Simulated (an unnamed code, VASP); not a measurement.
## TiO2: VASP beside the unnamed code

```
CELL_PARAMETERS angstrom
2.75569 -2.75576 -0.02056
2.75569 2.75576 -0.02056
-2.71830 0.00000 5.01250
ATOMIC_POSITIONS crystal
Ti 0.12501 0.87499 0.25000
Ti 0.87499 0.12501 0.75000
O 0.33329 0.08331 0.66659
O 0.66671 0.91669 0.33341
O 0.91669 0.66671 0.83341
O 0.08331 0.33329 0.16659
```

Alike in both runs: task single point; functional PBE; k mesh 6 × 6 × 6; occupations gaussian, width 0.05 eV; no spin polarisation; Hubbard terms Ti d U = 4.0 eV.

|  | VASP | unnamed code |
| --- | --- | --- |
| version | VASP 6.6.1 | unnamed code |
| potentials or method | VASP PAW PBE potentials, release 64 (Ti_sv, O) | scalar-relativistic, plane waves, PAW |
| plane-wave cutoff (eV) | 520 | 520 |
| valence electrons in the cell | 48 | 48 |

VASP gave:

```
gap on the k mesh at the Fermi level (eV)                     : 2.41
least direct gap on the mesh (eV)                             : 2.74
pressure (GPa)                                                : -8.7
traceless stress, the component that is largest in VASP (GPa) : -3.10
rms of the force components (eV/Å)                            : 0.249
```

Which values does the unnamed code return?

gap on the k mesh at the Fermi level (eV): 2.36; least direct gap on the mesh (eV): 2.68; pressure (GPa): -12.0; traceless stress, the component that is largest in VASP (GPa): -2.28; rms of the force components (eV/Å): 0.305.

The programs project onto different local orbitals, so the same U acts differently, and such runs can settle in different states. Atom by atom the forces differ by 0.055 eV/Å (rms over components).

Time and hardware:

|  | VASP | unnamed code |
| --- | --- | --- |
| wall time | not given | 9 s |
| run on | 1 core | 4 threads |
| processor | AMD EPYC 9R45 (Zen 5) | Arm Neoverse N1 |
| launch command | `mpirun -np 1 vasp_std > vasp.out` | `dft run input.yaml --threads 4 --pin off --max-ram 8192MiB --backend cpu --events-out ev --progress --plain --runs-dir out` |

Each run was timed once on a host shared with other jobs, which can slow it. A time includes anything else that the run computed. The unnamed code was a development build.
